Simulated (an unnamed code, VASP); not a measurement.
Al4B3P: VASP beside the unnamed code

```
Al B P
1.0
     4.65000    0.00000    0.00000
     0.00000    4.65000    0.00000
     0.00000    0.00000    4.65000
Al B P
4 3 1
Direct
  0.75000 0.25000 0.75000
  0.25000 0.75000 0.75000
  0.75000 0.75000 0.25000
  0.25000 0.25000 0.25000
  0.50000 0.50000 0.00000
  0.50000 0.00000 0.50000
  0.00000 0.50000 0.50000
  0.00000 0.00000 0.00000
```

Alike in both runs: task relaxation of cell and atoms; functional PBE; k mesh 4 × 4 × 4; occupations gaussian, width 0.2 eV; no spin polarisation.

|  | VASP | unnamed code |
| --- | --- | --- |
| version | VASP 6.6.1 | unnamed code |
| potentials or method | VASP PAW PBE potentials, release 64 (Al, B, P) | scalar-relativistic, plane waves, PAW |
| plane-wave cutoff (eV) | 500 | 420 |
| valence electrons in the cell | 26 | 26 |

VASP gave:

```
gap on the k mesh at the Fermi level, each at its own relaxed structure (eV)  : none
relaxed volume (Å³/atom)                                                      : 16.68
relaxed length of the cell vector where the two differ most in proportion (Å) : 5.110
```

**Question.** What did the unnamed code give for the same quantities?

**Answer.** gap on the k mesh at the Fermi level, each at its own relaxed structure (eV): none; relaxed volume (Å³/atom): 16.66; relaxed length of the cell vector where the two differ most in proportion (Å): 5.108.

A gap of «none» marks a metal or a gap that the smearing closes.

Noted on VASP's run: the volume moved by over 15 %.

Cost of the runs:

- unnamed code: 21 s of wall time on 1 thread of an Arm Neoverse V1, started by `dft run input.yaml --threads 1 --pin off --max-ram 2560MiB --backend cpu --events-out ev --progress --plain --runs-dir out`.

Each run was timed once on a host shared with other jobs, which can slow it. The unnamed code's time covers its whole relaxation, of 7 steps. The unnamed code was a development build.
